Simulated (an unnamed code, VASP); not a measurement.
# Two plane-wave programs on MnS

```
Mn S
1.0
     1.83000    1.05655    2.97092
    -1.83000    1.05655    2.97092
     0.00000   -2.11310    2.97092
Mn S
1 1
Direct
  0.00000 0.00000 0.00000
  0.50000 0.50000 0.50000
```

Alike in both runs: functional LDA; k mesh 9 × 9 × 9; occupations fermi-dirac, width 0.05 eV; collinear spin; Hubbard terms Mn d U = 2.0 eV.

```csv
,VASP,unnamed code
version,VASP 6.6.1,unnamed code
potentials or method,"VASP PAW LDA potentials, release 64 (Mn_pv, S)",unnamed-code PAW
plane-wave cutoff (eV),520,420
valence electrons in the cell,19,21
task,single point,projected density of states
```

|  | VASP | unnamed code | unnamed code less VASP |
| --- | --- | --- | --- |
| gap on the k mesh at the Fermi level (eV) | none | none | - |
| pressure (GPa) | -4.5 | -3.4 | +1.08 |
| traceless stress, the component that is largest in VASP (GPa) | 0.33 | 0.33 | -0.003 |
| net moment per atom (μB) | 2.43 | 2.45 | +0.024 |
| size of the moment on the site where the two differ most (μB) | 0.12 | 0.17 | +0.050 |

LDA's correlation is that of Perdew and Zunger in VASP and of Perdew and Wang (1992) in the unnamed code. Site moments also hang on the region over which each program counts them. The programs project onto different local orbitals, so the same U acts differently, and such runs can settle in different states. A gap of «none» marks a metal or a gap that the smearing closes. VASP's potentials hold 19 valence electrons a cell and the unnamed code's 21, so a difference there can come from the potentials and not from the codes.

Noted on the unnamed code's run: the magnetic or orbital state may not be the lowest.

Time and hardware:

- unnamed code: 8.5 s of wall time on 2 threads of an Arm Neoverse V2, started by `dft run input.yaml --threads 2 --pin off --max-ram 5632MiB --backend cpu --events-out ev --progress --plain --runs-dir out`.

Each run was timed once on a host shared with other jobs, which can slow it. A time includes anything else that the run computed. The unnamed code was a development build.
